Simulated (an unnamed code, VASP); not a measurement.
# Co10Si24As: VASP beside the unnamed code

```
Co Si As
1.0
     0.00000    5.36029    5.36029
     5.36029    0.00000    5.36029
     8.04043    8.04043    0.00000
Co Si As
10 24 1
Cartesian
  0.0245 -0.0188 -0.0032
  2.6959 2.6530 0.0025
  2.6987 0.0646 2.7260
  5.3880 2.7392 2.6637
  8.3085 5.4012 2.8777
  -0.0626 2.6483 2.6964
  2.6115 5.3389 2.6335
  5.3169 7.7689 2.4822
  2.6942 2.7034 5.3800
  5.3332 5.3428 5.3395
  3.9547 4.0083 3.9996
  1.3453 1.3347 1.3541
  6.6191 6.5620 3.8880
  4.0163 4.0050 1.3578
  9.4962 9.4916 3.9355
  6.8925 6.6075 1.3471
  6.6360 3.9221 6.6679
  4.1153 1.4002 4.0520
  9.4584 6.4127 6.5384
  6.7628 4.0294 4.0806
  12.0479 9.3148 6.6387
  9.6630 6.6216 4.1823
  4.0064 6.6843 6.6938
  1.3529 4.0304 4.0260
  6.6324 9.6707 6.9388
  3.9953 6.6451 4.0003
  9.4325 12.0822 6.7192
  6.4089 9.4408 3.7810
  6.7023 6.6927 9.3657
  4.0291 4.0814 6.7202
  9.4707 9.1856 9.3723
  6.5855 6.5814 6.7840
  12.0721 12.0605 9.3628
  9.5155 9.4581 6.8322
  7.7472 2.9705 0.0022
```

Alike in both runs: task single point; functional PBE; k mesh 2 × 2 × 2; occupations methfessel-paxton of order 1, width 0.1 eV; no spin polarisation.

|  | VASP | unnamed code |
| --- | --- | --- |
| version | VASP 6.6.1 | unnamed code |
| potentials or method | VASP PAW PBE potentials, release 64 (Co, Si, As), cutoff 520 eV | plane-wave PAW DFT |
| valence electrons in the cell | 191 | 281 |

```tsv
	VASP	unnamed code	unnamed code less VASP
rms of the force components (eV/Å)	0.241	0.243	+0.0020
```

With one functional, cell and mesh, what is left measures potentials, basis and numerics. VASP's potentials hold 191 valence electrons a cell and the unnamed code's 281, so a difference there can come from the potentials and not from the codes.

The k mesh is coarse, so the values compare programs but aren't converged.

Cost of the runs:

|  | VASP | unnamed code |
| --- | --- | --- |
| wall time | not given | 7.5 s |
| run on | 1 core | 8 threads |
| processor | Intel Xeon 8259CL | Arm Neoverse V2 |
| launch command | `mpirun -np 1 vasp_std > vasp.out` | `dft run input.yaml --threads 8 --pin off --max-ram 19783MiB --backend cpu --events-out ev --progress --plain --runs-dir out` |

Each run was timed once on a shared host, so it is rough. A run may also have computed things that aren't shown. The unnamed code was a development build.
